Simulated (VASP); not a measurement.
# SiC (Cc) in VASP: further runs

Aim: see how the results for SiC move with the level of theory and the settings. Levels: PBE, r2SCAN, LDA. Tasks: single point.

Program: VASP 6.6.1. These are calculated values, not measurements. Logs are shortened: lines on timing, memory, paths and dates and some standing lists are left out, and cuts for length are marked.

## (1) The cell of the first run

The typed cell holds 8 atoms: a = 3.094 Å, b = 3.094 Å, c = 10.129 Å, α = 90.00°, β = 90.00°, γ = 120.00°.

## (2) Single point, PBE

INCAR reads:

```
SYSTEM = SiC
ALGO = Normal
EDIFF = 1E-6
ENCUT = 600
GGA = PE
GGA_COMPAT = .False.
ISIF = 2
ISMEAR = -1
LASPH = .True.
LCHARG = .False.
LREAL = .False.
LWAVE = .False.
NBANDS = 26
NELM = 120
PREC = Accurate
SIGMA = 0.01
```

KPOINTS reads:

```
Automatic mesh
0
Gamma
  2 2 1
  0.25 0.25 0.25
```

POSCAR reads:

```
SiC
1.0
    3.0939615148      0.0000000280      0.0000000000
   -1.5469807816      2.6794492562      0.0000000000
    0.0000000000      0.0000000000     10.1287833600
Si C
4 4
Direct
    0.6691115525      0.3314697998      0.9375833803
    0.3314697998      0.6691115525      0.4375833803
    0.0019455029      0.9972950893      0.6875845531
    0.9972950893      0.0019455029      0.1875845531
    0.6703037521      0.3291236731      0.7501244826
    0.3291236731      0.6703037521      0.2501244826
    0.0011000066      0.9996506237      0.0007065840
    0.9996506237      0.0011000066      0.5007065840
```

Potentials or basis: VASP PAW PBE potentials, release 64 (Si, C).

The run is started by

```sh
> cat potpaw_PBE.64/Si/POTCAR potpaw_PBE.64/C/POTCAR > POTCAR
> mpirun -np 1 vasp_std > vasp.out
```

OUTCAR:

```text
SYSTEM = SiC
   EDIFF = 1E-6
   ENCUT = 600
   GGA = PE
   ISIF = 2
   ISMEAR = -1
   LASPH = .True.
   LREAL = .False.
   NELM = 120
   PREC = Accurate

 ion  position               nearest neighbor table
   1  0.669  0.331  0.938-   7 1.89   5 1.90   7 1.90   7 1.90   4 3.09   3 3.10   3 3.10   3 3.10
                             4 3.10   4 3.11
   2  0.331  0.669  0.438-   8 1.89   6 1.90   8 1.90   8 1.90   3 3.09   4 3.10   4 3.10   4 3.10
                             3 3.10   3 3.11
   3  0.002  0.997  0.688-   5 1.89   8 1.89   5 1.90   5 1.90   2 3.09   1 3.10   1 3.10   1 3.10
                             2 3.10   2 3.11
   4  0.997  0.002  0.188-   6 1.89   7 1.89   6 1.90   6 1.90   1 3.09   2 3.10   2 3.10   2 3.10
                             1 3.10   1 3.11
   5  0.670  0.329  0.750-   3 1.89   1 1.90   3 1.90   3 1.90
   6  0.329  0.670  0.250-   4 1.89   2 1.90   4 1.90   4 1.90
   7  0.001  1.000  0.001-   1 1.89   4 1.89   1 1.90   1 1.90
   8  1.000  0.001  0.501-   2 1.89   3 1.89   2 1.90   2 1.90

  LATTYP: Found a hexagonal cell.
 ALAT       =     3.0939615148
 C/A-ratio  =     3.2737263575

  Lattice vectors:

 A1 = (   3.0939615148,   0.0000000280,   0.0000000000)
 A2 = (  -1.5469807816,   2.6794492562,   0.0000000000)
 A3 = (   0.0000000000,   0.0000000000,  10.1287833600)

Analysis of symmetry for initial positions (statically):
=====================================================================
 Subroutine PRICEL returns:
 Original cell was already a primitive cell.

 Routine SETGRP: Setting up the symmetry group for a
 hexagonal supercell.

 Subroutine GETGRP returns: Found  2 space group operations
 (whereof  1 operations were pure point group operations)
 out of a pool of 24 trial point group operations.

The static configuration has the point symmetry C_1 .
 The point group associated with its full space group is C_1h.

Analysis of symmetry for dynamics (positions and initial velocities):
=====================================================================
 Subroutine PRICEL returns:
 Original cell was already a primitive cell.

 Routine SETGRP: Setting up the symmetry group for a
 hexagonal supercell.

 Subroutine GETGRP returns: Found  2 space group operations
 (whereof  1 operations were pure point group operations)
 out of a pool of 24 trial point group operations.

The dynamic configuration has the point symmetry C_1 .
[... 104 lines left out ...]
   NSW    =      0    number of steps for IOM
   IBRION =     -1    ionic relax: 0-MD 1-quasi-New 2-CG
   NFREE  =      0    steps in history (QN), initial steepest desc. (CG)
   ISIF   =      2    stress and relaxation
   ISYM   =      2    0-nonsym 1-usesym 2-fastsym
   POTIM  = 0.5000    time-step for ionic-motion
   TEBEG  =    0.0;   TEEND  =   0.0 temperature during run
   PSTRESS=    0.0 pullay stress
   NELECT =      32.0000    total number of electrons
   NUPDOWN=      -1.0000    fix difference up-down
   EMIN   =  10.00;   EMAX   =-10.00  energy-range for DOS
   EFERMI =   0.00;   METHOD = LEGACY
   ISMEAR =    -1;   SIGMA  =   0.01  broadening in eV -4-tet -1-fermi 0-gaus
   EFERMI_NEDOS =   21; number of points for ismear=-14 and -15
   IALGO  =     38    algorithm
   IMIX   =      4    mixing-type and parameters
     AMIX     =   0.40;   BMIX     =  1.00
     AMIX_MAG =   1.60;   BMIX_MAG =  1.00
  volume/ion in A,a.u.               =      10.50        70.83
  Fermi-wavevector in a.u.,A,eV,Ry     =   1.186913  2.242940 19.167379  1.408763
  Thomas-Fermi vector in A             =   2.323076
   LORBIT       =      0    0 simple, 1 ext, 2 COOP (PROOUT), +10 PAW based schemes
   GGA     = PE    functional components
   LHFCALC =     F    Hartree Fock is set to
   AEXX    =    0.0000 exact exchange contribution
   IVDW    =     0    specifies the selected vdW correction
   LEPSILON=     F    determine dielectric tensor
   LRPA    =     F    only Hartree local field effects (RPA)
 non-spin polarized calculation
  energy-cutoff  :      600.00
  volume of cell :       83.97
 maximum number of plane-waves:      2809
 NGX is ok and might be reduce to    28

 number of electron      31.9999999 magnetization

 Free energy of the ion-electron system (eV)
  ---------------------------------------------------
  ext. energy  EPLUGINS =         0.00000000
  ---------------------------------------------------
  free energy    TOTEN  =       -61.76454833 eV

  energy without entropy =      -61.76454833  energy(sigma->0) =      -61.76454833

 E-fermi :   7.5920     XC(G=0): -11.3091

 val. band max:        7.3494279439   @ k =  -0.1250  -0.1250   0.2500
 cond. band min:      11.5239563391   @ k =   0.3750   0.2500   0.2500
 fundamental gap:      4.1745283952
 Fermi energy:         7.5919647346

 k-point     1 :       0.1250    0.1250    0.2500
  band No.  band energies     occupation
      1      -6.5314      2.00000
      2      -5.9496      2.00000
      3      -4.8482      2.00000
      4      -3.5430      2.00000
      5       0.5132      2.00000
      6       2.4608      2.00000
[... 395 lines left out ...]
     25      17.1402      0.00000
     26      17.7817      0.00000

------------------------ aborting loop because EDIFF is reached ----------------------------------------

  FORCE on cell =-STRESS in cart. coord.  units (eV):
  Direction    XX          YY          ZZ          XY          YZ          ZX
  --------------------------------------------------------------------------------------
  -------------------------------------------------------------------------------------
  Total       -1.5531686     -1.8977056      1.3091617     -0.2983777     -0.0043698     -0.0025229
  in kB      -29.6354454    -36.2094295     24.9796386     -5.6932370     -0.0833777     -0.0481382
  external PRESSURE =     -13.6217455 kB  Pullay stress =       0.0000000 kB

 VOLUME and BASIS-vectors are now :
 -----------------------------------------------------------------------------
  energy-cutoff  :      600.00
  volume of cell :       83.97
      direct lattice vectors                 reciprocal lattice vectors
     3.093961515  0.000000028  0.000000000     0.323210224  0.186605514  0.000000000
    -1.546980782  2.679449256  0.000000000    -0.000000003  0.373211022  0.000000000
     0.000000000  0.000000000 10.128783360     0.000000000  0.000000000  0.098728541

 POSITION                                       TOTAL-FORCE (eV/Angst)
 -----------------------------------------------------------------------------------
      1.55743      0.88816      9.49658        -0.096155      0.054742     -0.012799
     -0.00955      1.79285      4.43219         0.095486     -0.055902     -0.012799
     -1.53678      2.67220      6.96439         0.082269     -0.035279     -0.015853
      3.08258      0.00521      1.90000        -0.071687      0.053608     -0.015853
      1.56475      0.88187      7.59785        -0.149924      0.086133      0.014927
     -0.01865      1.79604      2.53346         0.149555     -0.086771      0.014927
     -1.54304      2.67851      0.00716         0.065072     -0.048590      0.013724
      3.09118      0.00295      5.07155        -0.074616      0.032059      0.013724
 -----------------------------------------------------------------------------------
    total drift:                                0.000007      0.000013     -0.000914

  FREE ENERGIE OF THE ION-ELECTRON SYSTEM (eV)
  ---------------------------------------------------
  free  energy   TOTEN  =       -61.7645483306 eV

  energy  without entropy=      -61.7645483306  energy(sigma->0) =      -61.76454833
```

OSZICAR:

```text
N       E                     dE             d eps       ncg     rms          rms(c)
DAV:   1     0.797343100595E+02    0.79734E+02   -0.16068E+04   728   0.126E+03
DAV:   2    -0.610759488731E+02   -0.14081E+03   -0.13183E+03   944   0.202E+02
DAV:   3    -0.684518503973E+02   -0.73759E+01   -0.73199E+01  1000   0.429E+01
DAV:   4    -0.685482536943E+02   -0.96403E-01   -0.96260E-01   968   0.571E+00
DAV:   5    -0.685498877283E+02   -0.16340E-02   -0.16326E-02   984   0.715E-01    0.170E+01
DAV:   6    -0.619176262433E+02    0.66323E+01   -0.17457E+01   942   0.185E+01    0.769E+00
DAV:   7    -0.617984885455E+02    0.11914E+00   -0.19615E+00  1008   0.633E+00    0.329E+00
DAV:   8    -0.617674726525E+02    0.31016E-01   -0.10782E-01   896   0.157E+00    0.102E+00
DAV:   9    -0.617640399200E+02    0.34327E-02   -0.16536E-02   968   0.698E-01    0.158E-01
DAV:  10    -0.617644709847E+02   -0.43106E-03   -0.14349E-03   992   0.186E-01    0.796E-02
DAV:  11    -0.617645455880E+02   -0.74603E-04   -0.19556E-04   856   0.856E-02    0.157E-02
DAV:  12    -0.617645474549E+02   -0.18669E-05   -0.85526E-06   984   0.160E-02    0.624E-03
DAV:  13    -0.617645483306E+02   -0.87566E-06   -0.55620E-07   640   0.412E-03
   1 F= -.61764548E+02 E0= -.61764548E+02  d E =-.190819E-11
```

stdout:

```text
POSCAR found type information on POSCAR SiC
 POSCAR found :  2 types and       8 ions
 scaLAPACK will be used
 LDA part: xc-table for (Slater+PW92), standard interpolation
 POSCAR, INCAR and KPOINTS ok, starting setup
 FFT: planning ... GRIDC
 FFT: planning ... GRID_SOFT
 FFT: planning ... GRID
 WAVECAR not read
 entering main loop
```

It took 2 min on 1 thread of Intel Xeon 8259CL, shared host; peak memory 0.2 GiB.

Results:

| Quantity | Value |
| --- | --- |
| Free energy | -61.7645 eV |
| Pressure | -1.4 GPa |
| Largest force | 0.174 eV/Å |
| Band gap on the k mesh | 4.17 eV (least direct gap 5.17 eV) |

Forces on the atoms (eV/Å):
```
Si  -0.096  0.055 -0.013
Si   0.095 -0.056 -0.013
Si   0.082 -0.035 -0.016
Si  -0.072  0.054 -0.016
C   -0.150  0.086  0.015
C    0.150 -0.087  0.015
C    0.065 -0.049  0.014
C   -0.075  0.032  0.014
```

Levels at points of the mesh, in eV from the valence-band top:
| k point | band 14 | band 15 | band 16 | band 17 | band 18 | band 19 |
| --- | --- | --- | --- | --- | --- | --- |
| (0.12, 0.12, 0.25) | -0.88 | -0.34 | 0.00 | 5.74 | 6.08 | 6.17 |

Caveat: the k points lie up to 0.59 Å⁻¹ apart; a shifted mesh leaves out Γ, where band edges can lie.

## (3) Single point, r2SCAN

POSCAR is that of step 2.

INCAR.step1 reads:

```
PREC = Accurate
ENCUT = 660
ISMEAR = -1
SIGMA = 0.01
LREAL = False
LASPH = True
NELM = 120
NBANDS = 26
GGA = PE
ALGO = Normal
EDIFF = 1E-5
LWAVE = True
LCHARG = False
GGA_COMPAT = False
```

INCAR.step2 reads:

```
PREC = Accurate
ENCUT = 660
EDIFF = 1E-6
ISMEAR = -1
SIGMA = 0.01
LREAL = False
LASPH = True
NELM = 120
ALGO = Normal
ISIF = 2
LWAVE = False
LCHARG = True
METAGGA = R2SCAN
LMIXTAU = True
LELF = True
LVHAR = True
NBANDS = 26
ISTART = 1
GGA_COMPAT = False
```

KPOINTS is that of step 2.

Potentials or basis: VASP PAW PBE potentials, release 64 (Si, C).

The run is started by

```sh
> cat potpaw_PBE.64/Si/POTCAR potpaw_PBE.64/C/POTCAR > POTCAR
> cp INCAR.step1 INCAR
> mpirun -np 1 vasp_std > vasp.out
> cp INCAR.step2 INCAR
> mpirun -np 1 vasp_std > vasp.out
```

Wall time 8.6 min (1 thread of Intel Xeon 8259CL, shared host); peak memory 0.24 GiB.

Results (log left out):

- Free energy: -78.8496 eV
- Pressure: -5.0 GPa
- Largest force: 0.178 eV/Å
- Band gap on the k mesh: 4.65 eV (least direct gap 5.68 eV)

Forces in eV/Å, atoms in the order of the input:
```
Si  -0.095  0.054 -0.014
Si   0.094 -0.056 -0.014
Si   0.079 -0.033 -0.024
Si  -0.068  0.052 -0.024
C   -0.154  0.089  0.014
C    0.154 -0.089  0.014
C    0.061 -0.047  0.025
C   -0.072  0.030  0.025
```

Stress tensor (GPa, compression positive):
```
-6.71 -0.55  0.00
-0.55 -7.34 -0.01
 0.00 -0.01 -1.04
```

Levels at points of the mesh, in eV from the valence-band top:
```
           k point  band 13  band 14  band 15  band 16  band 17  band 18  band 19  band 20
(0.12, 0.12, 0.25)    -1.17    -0.91    -0.34     0.00     6.28     6.64     6.74     7.20
```

Caveat: the k points lie up to 0.59 Å⁻¹ apart; the PAW data sets were made with another functional, which shifts forces and pressure a little; a shifted mesh leaves out Γ, where band edges can lie. A k mesh can miss the band edges.

## (4) Single point, PBE

INCAR reads:

```
ALGO = Normal
EDIFF = 1E-6
ENCUT = 600
GGA = PE
GGA_COMPAT = False
ISIF = 2
ISMEAR = -1
LASPH = True
LCHARG = False
LREAL = Auto
LWAVE = False
NBANDS = 86
NELM = 120
PREC = Accurate
SIGMA = 0.01
```

KPOINTS reads:

```
k-points
0
Gamma
  1 1 1
```

POSCAR reads:

```
SiC
1.0
    6.1879230296      0.0000000560      0.0000000000
   -3.0939615633      5.3588985123      0.0000000000
    0.0000000000      0.0000000000     10.1287833600
Si C
16 16
Direct
    0.3345557763      0.1657348999      0.9375833803
    0.1657348999      0.3345557763      0.4375833803
    0.0009727514     -0.0013524553      0.6875845531
   -0.0013524553      0.0009727514      0.1875845531
    0.3345557763      0.6657348999      0.9375833803
    0.1657348999      0.8345557763      0.4375833803
    0.0009727514      0.4986475447      0.6875845531
   -0.0013524553      0.5009727514      0.1875845531
    0.8345557763      0.1657348999      0.9375833803
    0.6657348999      0.3345557763      0.4375833803
    0.5009727514     -0.0013524553      0.6875845531
    0.4986475447      0.0009727514      0.1875845531
    0.8345557763      0.6657348999      0.9375833803
    0.6657348999      0.8345557763      0.4375833803
    0.5009727514      0.4986475447      0.6875845531
    0.4986475447      0.5009727514      0.1875845531
    0.3351518761      0.1645618365      0.7501244826
    0.1645618365      0.3351518761      0.2501244826
   -0.0001746882      0.0005500033      0.5007065840
    0.0005500033     -0.0001746882      0.0007065840
    0.3351518761      0.6645618365      0.7501244826
    0.1645618365      0.8351518761      0.2501244826
   -0.0001746882      0.5005500033      0.5007065840
    0.0005500033      0.4998253118      0.0007065840
    0.8351518761      0.1645618365      0.7501244826
    0.6645618365      0.3351518761      0.2501244826
    0.4998253118      0.0005500033      0.5007065840
    0.5005500033     -0.0001746882      0.0007065840
    0.8351518761      0.6645618365      0.7501244826
    0.6645618365      0.8351518761      0.2501244826
    0.4998253118      0.5005500033      0.5007065840
    0.5005500033      0.4998253118      0.0007065840
```

The run is started by

```sh
> cat potpaw_PBE.64/Si/POTCAR potpaw_PBE.64/C/POTCAR > POTCAR
> mpirun -np 1 vasp_gam > vasp.out
```

Run time: 2.6 min. Hardware: 1 thread of Intel Xeon 8259CL, shared host; peak memory 0.4 GiB.

The run converged. Its results:

- Free energy: -220.6695 eV
- Pressure: 3.4 GPa
- Largest force: 0.451 eV/Å
- Band gap on the k mesh: 1.96 eV

Forces on the atoms (eV/Å):
```
Si  -0.094  0.053  0.396
Si   0.093 -0.055  0.396
Si   0.081 -0.032  0.356
Si  -0.068  0.054  0.356
Si  -0.094  0.053  0.396
Si   0.093 -0.055  0.396
Si   0.081 -0.032  0.356
Si  -0.068  0.054  0.356
Si  -0.094  0.053  0.396
Si   0.093 -0.055  0.396
Si   0.081 -0.032  0.356
Si  -0.068  0.054  0.356
Si  -0.094  0.053  0.396
Si   0.093 -0.055  0.396
Si   0.081 -0.032  0.356
Si  -0.068  0.054  0.356
C   -0.156  0.087 -0.415
C    0.153 -0.091 -0.415
C   -0.070  0.031 -0.337
C    0.061 -0.045 -0.337
C   -0.156  0.087 -0.415
C    0.153 -0.091 -0.415
C   -0.070  0.031 -0.337
C    0.061 -0.045 -0.337
C   -0.156  0.087 -0.415
C    0.153 -0.091 -0.415
C   -0.070  0.031 -0.337
C    0.061 -0.045 -0.337
C   -0.156  0.087 -0.415
C    0.153 -0.091 -0.415
C   -0.070  0.031 -0.337
C    0.061 -0.045 -0.337
```

Stress tensor (GPa, compression positive):
```
 8.43 -0.45  0.00
-0.45  7.90 -0.01
 0.00 -0.01 -6.08
```

Levels at points of the mesh, in eV from the valence-band top:
```csv
k point,band 62,band 63,band 64,band 65,band 66,band 67
"(0.00, 0.00, 0.00)",-0.11,-0.03,0.00,1.96,1.96,2.04
```

Caveat: the k points lie up to 1.17 Å⁻¹ apart, too coarse for converged energies, forces and pressures.

(Continued in part 2 of 2.)
